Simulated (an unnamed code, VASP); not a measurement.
# Two plane-wave programs on MgSe

```
CELL_PARAMETERS angstrom
3.45408 0.00000 0.00000
0.00000 3.45408 0.00000
0.00000 0.00000 3.45408
ATOMIC_POSITIONS crystal
Mg 0.00000 0.00000 0.00000
Se 0.50000 0.50000 0.50000
```

Change from the starting cell: species swapped into the TmZn type (Pm-3m, No. 221).

Alike in both runs: functional PBE; k mesh 4 × 4 × 4; occupations gaussian, width 0.15 eV; no spin polarisation.

The unnamed code relaxed the structure, and its values are those at the end. VASP's run is a single point on that final structure, the one shown.

|  | VASP | unnamed code |
| --- | --- | --- |
| version | VASP 6.6.1 | unnamed code |
| potentials or method | VASP PAW PBE potentials, release 64 (Mg, Se), cutoff 600 eV | scalar-relativistic, plane waves, PAW |
| valence electrons in the cell | 8 | 26 |

|  | VASP | unnamed code | unnamed code less VASP |
| --- | --- | --- | --- |
| gap on the k mesh at the Fermi level (eV) | none | none | - |
| pressure (GPa) | -0.1 | 0.0 | +0.16 |

A gap of «none» marks a metal or a gap that the smearing closes. With one functional, cell and mesh, what is left measures potentials, basis and numerics. VASP's potentials hold 8 valence electrons a cell and the unnamed code's 26, so a difference there can come from the potentials and not from the codes.

The k mesh is coarse, so the values compare programs but aren't converged.

Time and hardware:

|  | unnamed code | VASP |
| --- | --- | --- |
| wall time | 4.6 s | not given |
| run on | 1 thread | 1 core |
| processor | Intel Xeon at 2.3 GHz | Intel Xeon 6975P-C (Granite Rapids) |
| launch command | `dft run input.yaml --threads 1 --pin off --max-ram 2304MiB --backend cpu --events-out ev --progress --plain --runs-dir out` | `mpirun -np 1 vasp_std > vasp.out` |

Each time is that of a single run on a host shared with other jobs, which can slow it. The unnamed code's time covers its whole relaxation, of 5 steps. The unnamed code was a development build.
